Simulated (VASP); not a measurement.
# Hf27H2O54 in VASP: single point with PBE+D3(BJ)

Aim: the single point of Hf27H2O54 with PBE+D3(BJ).

All numbers are computed with VASP 6.6.1; they aren't measurements. Logs are shortened: lines on timing, memory, paths and dates and some standing lists are left out, and cuts for length are marked.

**1. The cell of the first run**

The cell holds a slab with vacuum, 83 atoms: a = 10.776 Å, b = 10.776 Å, c = 22.832 Å, α = 90.00°, β = 90.00°, γ = 60.00°.

**2. Single point, PBE+D3(BJ)**

File INCAR:

```
ALGO     = Normal         # electronic algorithm
EDIFF    = 1E-6           # SCF threshold, eV
ENCUT    = 520            # plane-wave cutoff, eV
GGA      = PE             # functional
GGA_COMPAT= F            
ISIF     = 2              # what is computed and relaxed
ISMEAR   = 0              # smearing method
IVDW     = 12             # dispersion correction
LASPH    = T              # aspherical terms in the spheres
LCHARG   = F              # write CHGCAR
LREAL    = Auto         
LWAVE    = F              # write WAVECAR
NBANDS   = 345            # bands
NELM     = 120            # most SCF steps
NELMDL   = -8           
PREC     = Accurate       # precision mode
SIGMA    = 0.03           # smearing width, eV
```

File KPOINTS:

```
k-points
0
Gamma
  1 1 1
```

File POSCAR:

```
Hf27H2O54
1.0
   10.7763073453      0.0000000000      0.0000000000
    5.3881536726      9.3325559200      0.0000000000
    0.0000000000      0.0000000000     22.8323484187
Hf O H
27 54 2
Direct
    0.1111111100      0.1111111100      0.1416076300
    0.4444444400      0.1111111100      0.1416076300
    0.7777777800      0.1111111100      0.1416076300
    0.1111111100      0.4444444400      0.1416076300
    0.4444444400      0.4444444400      0.1416076300
    0.7777777800      0.4444444400      0.1416076300
    0.1111111100      0.7777777800      0.1416076300
    0.4444444400      0.7777777800      0.1416076300
    0.7777777800      0.7777777800      0.1416076300
    0.8859041900      0.2271494200      0.2719937000
    0.2220457700      0.2234378500      0.2688965900
    0.5506004400      0.2211038400      0.2702685100
    0.8903813200      0.5594206700      0.2695541600
    0.2230659600      0.5521849300      0.2681972800
    0.5476700600      0.5618264300      0.2693934300
    0.8896829300      0.8848617100      0.2710846400
    0.2180712500      0.8882050200      0.2688865000
    0.5574536500      0.8872468800      0.2685118100
   -0.0007669000      0.0013769000      0.3986059100
    0.3351949100     -0.0020390600      0.3980419000
    0.6653725200     -0.0011558000      0.3974501000
   -0.0050909500      0.3339036800      0.3979906000
    0.3280512300      0.3348209700      0.3973263900
    0.6656394300      0.3356770300      0.3986879900
    0.0051566700      0.6626972500      0.3990471600
    0.3328265100      0.6638674400      0.3977579500
    0.6657090700      0.6668472100      0.3969875900
    0.1128704600      0.1126080100      0.4286138700
    0.4455403500      0.1172055500      0.4321812000
    0.7789978800      0.1076691200      0.4320178500
    0.1080239100      0.4483740600      0.4309060300
    0.4465905200      0.4455900000      0.4315607600
    0.7749366200      0.4501852200      0.4307991300
    0.1092034600      0.7838312700      0.4288615200
    0.4393494700      0.7808939600      0.4290909800
    0.7838534000      0.7764481800      0.4296502700
    0.8888888900      0.2222222200      0.1737214900
    0.2222222200      0.2222222200      0.1737214900
    0.5555555600      0.2222222200      0.1737214900
    0.8888888900      0.5555555600      0.1737214900
    0.2222222200      0.5555555600      0.1737214900
    0.5555555600      0.5555555600      0.1737214900
    0.8888888900      0.8888888900      0.1737214900
    0.2222222200      0.8888888900      0.1737214900
    0.5555555600      0.8888888900      0.1737214900
    0.0009563700      0.0018534800      0.3019032500
    0.3361926200     -0.0035137000      0.3002175300
    0.6676219900      0.0005357800      0.3030113200
    0.0051163600      0.3363694100      0.3009775500
    0.3385580100      0.3291032800      0.3015704500
    0.6637228700      0.3388409700      0.3011983800
   -0.0021424700      0.6663501900      0.3013051700
    0.3382055100      0.6631951700      0.3006692500
    0.6662483000      0.6650657100      0.3047122000
    0.1136134700      0.1113925500      0.2363390800
    0.4484026800      0.1078958700      0.2359195000
    0.7805757000      0.1121299400      0.2391591500
    0.1106212500      0.4471987700      0.2370938200
    0.4404697200      0.4466354700      0.2368935900
    0.7765903200      0.4429801100      0.2379721800
    0.1123355600      0.7733579200      0.2371035500
    0.4372498300      0.7797876200      0.2358442300
    0.7746194600      0.7779454700      0.2369774800
    0.8952624400      0.2180662600      0.3667555400
    0.2239903100      0.2184673200      0.3670922000
    0.5538375100      0.2247031800      0.3674866800
    0.8927629200      0.5598519000      0.3659195800
    0.2197883600      0.5590904700      0.3672656200
    0.5599365000      0.5503577600      0.3663726900
    0.8863843800      0.8897887200      0.3662756900
    0.2242462000      0.8899086000      0.3674378300
    0.5557750800      0.8858529200      0.3658658800
    0.0000000000      0.0000000000      0.1094937700
    0.3333333300      0.0000000000      0.1094937700
    0.6666666700      0.0000000000      0.1094937700
    0.0000000000      0.3333333300      0.1094937700
    0.3333333300      0.3333333300      0.1094937700
    0.6666666700      0.3333333300      0.1094937700
    0.0000000000      0.6666666700      0.1094937700
    0.3333333300      0.6666666700      0.1094937700
    0.6666666700      0.6666666700      0.1094937700
    0.3330009900      0.6656733300      0.4865392400
    0.4459171600      0.4479149400      0.4720472600
```

Potentials or basis: VASP PAW PBE potentials, release 64 (Hf_pv, O, H).

Launch:

```console
$ cat potpaw_PBE.64/Hf_pv/POTCAR potpaw_PBE.64/O/POTCAR potpaw_PBE.64/H/POTCAR > POTCAR
$ mpirun -np 1 vasp_gam > vasp.out
```

OUTCAR:

```text
EDIFF = 1E-6
   ENCUT = 520
   GGA = PE
   ISIF = 2
   ISMEAR = 0
   IVDW = 12
   LASPH = T
   LREAL = Auto
   NELM = 120
   NELMDL = -8
   PREC = Accurate
 IVDW          = 12

 ion  position               nearest neighbor table
   1  0.111  0.111  0.142-  55 2.16  38 2.20  73 2.20  76 2.20  44 2.20  74 2.20  37 2.20  17 3.57
                            11 3.58   4 3.59   7 3.59   2 3.59   3 3.59   8 3.59   6 3.59  10 3.64
   2  0.444  0.111  0.142-  56 2.15  74 2.20  77 2.20  45 2.20  38 2.20  39 2.20  75 2.20  12 3.56
                            11 3.57  18 3.57   5 3.59   8 3.59   1 3.59   4 3.59   9 3.59   3 3.59
   3  0.778  0.111  0.142-  37 2.20  75 2.20  78 2.20  43 2.20  39 2.20  73 2.20  57 2.23   6 3.59
                             9 3.59   1 3.59   7 3.59   5 3.59   2 3.59  12 3.62  16 3.63  10 3.64
   4  0.111  0.444  0.142-  58 2.18  76 2.20  38 2.20  77 2.20  40 2.20  41 2.20  79 2.20  14 3.54
                            11 3.56  13 3.57   1 3.59   5 3.59   6 3.59   2 3.59   9 3.59   7 3.59
   5  0.444  0.444  0.142-  59 2.18  77 2.20  39 2.20  41 2.20  80 2.20  78 2.20  42 2.20  14 3.55
                            15 3.57   2 3.59   4 3.59   7 3.59   3 3.59   8 3.59   6 3.59  12 3.60
   6  0.778  0.444  0.142-  78 2.20  37 2.20  42 2.20  76 2.20  40 2.20  81 2.20  60 2.20   3 3.59
                             4 3.59   1 3.59   9 3.59   5 3.59   8 3.59  10 3.60  13 3.61  15 3.62
   7  0.111  0.778  0.142-  61 2.18  44 2.20  79 2.20  41 2.20  73 2.20  80 2.20  43 2.20  17 3.54
                            14 3.58   1 3.59   8 3.59   9 3.59   3 3.59   5 3.59   4 3.59  16 3.61
   8  0.444  0.778  0.142-  62 2.15  80 2.20  42 2.20  74 2.20  44 2.20  45 2.20  81 2.20  15 3.55
                            18 3.56   2 3.59   7 3.59   1 3.59   5 3.59   9 3.59   6 3.59  17 3.59
   9  0.778  0.778  0.142-  63 2.18  43 2.20  81 2.20  40 2.20  75 2.20  45 2.20  79 2.20  18 3.55
[... 80 lines left out ...]
  71  0.224  0.890  0.367-  20 2.16  19 2.22  26 2.22  17 2.25
  72  0.556  0.886  0.366-  27 2.16  20 2.19  21 2.20  18 2.22
  73  0.000  0.000  0.109-   1 2.20   7 2.20   3 2.20
  74  0.333  0.000  0.109-   2 2.20   8 2.20   1 2.20
  75  0.667  0.000  0.109-   3 2.20   9 2.20   2 2.20
  76  0.000  0.333  0.109-   4 2.20   1 2.20   6 2.20
  77  0.333  0.333  0.109-   5 2.20   2 2.20   4 2.20
  78  0.667  0.333  0.109-   6 2.20   3 2.20   5 2.20
  79  0.000  0.667  0.109-   7 2.20   9 2.20   4 2.20
  80  0.333  0.667  0.109-   8 2.20   7 2.20   5 2.20
  81  0.667  0.667  0.109-   9 2.20   6 2.20   8 2.20
  82  0.333  0.666  0.487-  26 2.03
  83  0.446  0.448  0.472-  32 0.92

  LATTYP: Found a hexagonal cell.
 ALAT       =    10.7763073453
 C/A-ratio  =     2.1187543828

  Lattice vectors:

 A1 = (  -5.3881536726,  -9.3325559200,   0.0000000000)
 A2 = (  10.7763073453,   0.0000000000,   0.0000000000)
 A3 = (   0.0000000000,   0.0000000000,  22.8323484187)

Analysis of symmetry for initial positions (statically):
=====================================================================
 Subroutine PRICEL returns:
 Original cell was already a primitive cell.

 Routine SETGRP: Setting up the symmetry group for a
 hexagonal supercell.

 Subroutine GETGRP returns: Found  1 space group operations
 (whereof  1 operations were pure point group operations)
 out of a pool of 24 trial point group operations.

The static configuration has the point symmetry C_1 .

Analysis of symmetry for dynamics (positions and initial velocities):
=====================================================================
 Subroutine PRICEL returns:
 Original cell was already a primitive cell.

 Routine SETGRP: Setting up the symmetry group for a
 hexagonal supercell.

 Subroutine GETGRP returns: Found  1 space group operations
[... 225 lines left out ...]
   total plane-waves  NPLWV = ******
   dimension x,y,z NGX =    80 NGY =   80 NGZ =  180
   dimension x,y,z NGXF=   160 NGYF=  160 NGZF=  360
   ions per type =              27  54   2
   NGX,Y,Z   is equivalent  to a cutoff of  12.34, 12.34, 13.11 a.u.
   NGXF,Y,Z  is equivalent  to a cutoff of  24.68, 24.68, 26.21 a.u.
 SYSTEM =  unknown system
   PREC   = accura    normal or accurate (medium, high low for compatibility)
   ISTART =      0    job   : 0-new  1-cont  2-samecut
   ICHARG =      2    charge: 1-file 2-atom 10-const
   ISPIN  =      1    spin polarized calculation?
   LNONCOLLINEAR =      F non collinear calculations
   LSORBIT =      F    spin-orbit coupling
   LASPH  =      T    aspherical Exc in radial PAW
   ENCUT  =  520.0 eV  38.22 Ry    6.18 a.u.  20.04 20.04 42.45*2*pi/ulx,y,z
   NELM   =    120;   NELMIN=  2; NELMDL= -8     # of ELM steps
   EDIFF  = 0.1E-05   stopping-criterion for ELM
   LREAL  =      T    real-space projection
   EDIFFG = 0.1E-04   stopping-criterion for IOM
   NSW    =      0    number of steps for IOM
   IBRION =     -1    ionic relax: 0-MD 1-quasi-New 2-CG
   NFREE  =      0    steps in history (QN), initial steepest desc. (CG)
   ISIF   =      2    stress and relaxation
   ISYM   =      2    0-nonsym 1-usesym 2-fastsym
   POTIM  = 0.5000    time-step for ionic-motion
   TEBEG  =    0.0;   TEEND  =   0.0 temperature during run
   PSTRESS=    0.0 pullay stress
   NELECT =     596.0000    total number of electrons
   NUPDOWN=      -1.0000    fix difference up-down
   EMIN   =  10.00;   EMAX   =-10.00  energy-range for DOS
   EFERMI =   0.00;   METHOD = LEGACY
   ISMEAR =     0;   SIGMA  =   0.03  broadening in eV -4-tet -1-fermi 0-gaus
   EFERMI_NEDOS =   21; number of points for ismear=-14 and -15
   IALGO  =     38    algorithm
   IMIX   =      4    mixing-type and parameters
     AMIX     =   0.40;   BMIX     =  1.00
     AMIX_MAG =   1.60;   BMIX_MAG =  1.00
  volume/ion in A,a.u.               =      27.67       186.70
  Fermi-wavevector in a.u.,A,eV,Ry     =   1.044279  1.973401 14.837406  1.090519
  Thomas-Fermi vector in A             =   2.179025
   LORBIT       =      0    0 simple, 1 ext, 2 COOP (PROOUT), +10 PAW based schemes
   GGA     = PE    functional components
   LHFCALC =     F    Hartree Fock is set to
   AEXX    =    0.0000 exact exchange contribution
   IVDW    =    12    specifies the selected vdW correction
   LEPSILON=     F    determine dielectric tensor
   LRPA    =     F    only Hartree local field effects (RPA)
 non-spin polarized calculation
 Gauss-broadening in eV      SIGMA  =   0.03
  energy-cutoff  :      520.00
  volume of cell :     2296.26
 maximum number of plane-waves:     30790
   NGX = 41   NGY = 41   NGZ = 85

 number of electron     595.9999974 magnetization

 Free energy of the ion-electron system (eV)
  ---------------------------------------------------
  ext. energy  EPLUGINS =         0.00000000
  ---------------------------------------------------
  free energy    TOTEN  =      -808.63187101 eV

  energy without entropy =     -808.63187101  energy(sigma->0) =     -808.63187101

 E-fermi :  -0.3360     XC(G=0):  -5.2599

 val. band max:       -0.5067356914   @ k =   0.0000   0.0000   0.0000
 cond. band min:       1.4200720597   @ k =   0.0000   0.0000   0.0000
 fundamental gap:      1.9268077511
 Fermi energy:        -0.3359619813

 k-point     1 :       0.0000    0.0000    0.0000
  band No.  band energies     occupation
      1     -32.9479      2.00000
      2     -32.9046      2.00000
      3     -32.8307      2.00000
      4     -32.7401      2.00000
      5     -32.6926      2.00000
      6     -32.6431      2.00000
[... 302 lines left out ...]
    309       1.8744      0.00000
    310       1.9138      0.00000
 [bands above 310 left out]

------------------------ aborting loop because EDIFF is reached ----------------------------------------

 Edisp (eV)  -14.37176

 E8    (eV) :    -6.4129

  FORCE on cell =-STRESS in cart. coord.  units (eV):
  Direction    XX          YY          ZZ          XY          YZ          ZX
  --------------------------------------------------------------------------------------
  -------------------------------------------------------------------------------------
  Total     -78.51433   -81.73349   -23.95735    -0.67261    -1.97161    -1.50234
  in kB     -54.78206   -57.02818   -16.71584    -0.46930    -1.37566    -1.04823
  external pressure =      -42.84 kB  Pullay stress =        0.00 kB

 VOLUME and BASIS-vectors are now :
 -----------------------------------------------------------------------------
  energy-cutoff  :      520.00
  volume of cell :     2296.26
      direct lattice vectors                 reciprocal lattice vectors
    10.776307345  0.000000000  0.000000000     0.092796166 -0.053575891  0.000000000
     5.388153673  9.332555920  0.000000000     0.000000000  0.107151782  0.000000000
     0.000000000  0.000000000 22.832348419     0.000000000  0.000000000  0.043797510

 POSITION                                       TOTAL-FORCE (eV/Angst)
 -----------------------------------------------------------------------------------
      1.79605      1.03695      3.23323        -0.284983      0.037644      1.081842
      5.38815      1.03695      3.23323         0.089245     -0.053944      0.647892
      8.98026      1.03695      3.23323         0.304614      0.124083      1.417062
      3.59210      4.14780      3.23323        -0.107989      0.000369      0.613373
      7.18420      4.14780      3.23323         0.170284     -0.049637      0.840840
     10.77631      4.14780      3.23323        -0.102144     -0.316912      1.285459
[... 75 lines left out ...]
      7.17527      6.21243     11.10883        -0.054963     -0.611666     -0.516700
      7.21877      4.18019     10.77795        -0.093207      0.976658      3.282301
 -----------------------------------------------------------------------------------
    total drift:                               -0.012196      0.000056     -0.003860

  FREE ENERGIE OF THE ION-ELECTRON SYSTEM (eV)
  ---------------------------------------------------
  free  energy   TOTEN  =      -823.0036309726 eV

  energy  without entropy=     -823.0036309726  energy(sigma->0) =     -823.00363097
```

It took 82 min on 1 thread of Intel Xeon 8259CL, shared host; peak memory 1.9 GiB.

What came out:

- Free energy: -823.0036 eV
- Largest force: 4.514 eV/Å
- Band gap on the k mesh: 1.93 eV
- Dispersion energy per atom: -0.173 eV

Forces on the atoms (eV/Å):
```
Hf  -0.285  0.038  1.082
Hf   0.089 -0.054  0.648
Hf   0.305  0.124  1.417
Hf  -0.108  0.000  0.613
Hf   0.170 -0.050  0.841
Hf  -0.102 -0.317  1.285
Hf   0.007  0.186  0.813
Hf  -0.162  0.004  0.824
Hf   0.037  0.055  0.650
Hf  -0.265 -0.335 -1.171
Hf  -0.617 -0.945  0.018
Hf   1.482 -0.226 -0.525
Hf  -0.727 -0.511  0.184
Hf   0.417  0.714 -0.287
Hf   0.519 -0.587 -0.245
Hf   0.450  0.916  0.109
Hf   0.493  0.380  0.547
Hf  -0.743  0.201  0.412
Hf   0.253 -1.376 -0.681
Hf  -0.592 -0.824 -0.903
Hf   0.412 -0.535 -0.350
Hf   0.798 -0.077 -0.903
Hf  -1.809 -1.780 -1.396
Hf   1.756 -1.344 -2.507
Hf  -0.460  1.385 -0.498
Hf   0.453  3.817  2.366
Hf  -0.043  0.716 -0.249
O   -0.257  0.360  0.894
O   -0.122 -0.023  0.194
O    0.046  0.771  0.175
O    0.468 -0.640  0.500
O   -0.244 -2.004 -1.605
O    0.103 -0.865  0.359
O   -0.903  0.056 -0.194
O    1.430 -0.029 -0.220
O   -0.605  0.248  0.604
O    0.056  0.018  0.246
O    0.266  0.236  0.428
O    0.038  0.048  0.473
O    0.097  0.046  0.402
O   -0.094 -0.094  0.206
O   -0.029  0.008  0.317
O   -0.120 -0.082  0.462
O   -0.387  0.020  0.116
O   -0.052 -0.170  0.264
O   -0.165 -0.440  0.309
O    0.122  0.496  0.478
O   -0.529  0.080 -0.012
O   -0.592 -0.152  0.749
O   -0.721  0.515  0.664
O   -0.165 -0.653  1.045
O    0.542  0.057  0.257
O   -0.656  0.273 -0.174
O   -0.052  0.187 -0.677
O   -0.204  0.136  0.023
O   -0.095  0.306  0.073
O   -0.460 -0.070 -0.489
O    0.256 -0.303 -0.261
O    0.033 -0.452 -0.294
O    0.495  0.359 -0.411
O   -0.035  0.251 -0.030
O    1.083 -0.300 -0.147
O    0.283 -0.024 -0.105
O   -0.808  1.364 -0.436
O    0.642  0.998 -0.666
O    0.296  0.790 -0.463
O   -0.803 -0.734 -0.472
O    0.593 -1.295 -0.772
O   -0.803 -0.099  0.074
O    0.223  0.136 -0.965
O   -0.299 -0.042 -1.184
O    0.568  0.766 -0.202
O   -0.032 -0.090 -0.525
O    0.074  0.013 -0.467
O   -0.084 -0.047 -0.484
O    0.143  0.090 -0.493
O   -0.038  0.031 -0.466
O   -0.076  0.046 -0.522
O   -0.004 -0.062 -0.478
O   -0.056 -0.032 -0.482
O    0.053  0.053 -0.477
H   -0.055 -0.612 -0.517
H   -0.093  0.977  3.282
```

Levels at points of the mesh, in eV from the valence-band top:
```
           k point  band 296  band 297  band 298  band 299  band 300  band 301
(0.00, 0.00, 0.00)     -1.98     -1.85      0.00      1.93      2.10      2.10
```

Caveat: the k points lie up to 0.67 Å⁻¹ apart; there is no dipole correction, which matters where the two faces differ; spin-orbit coupling is left out, which moves the levels of the heavy elements.
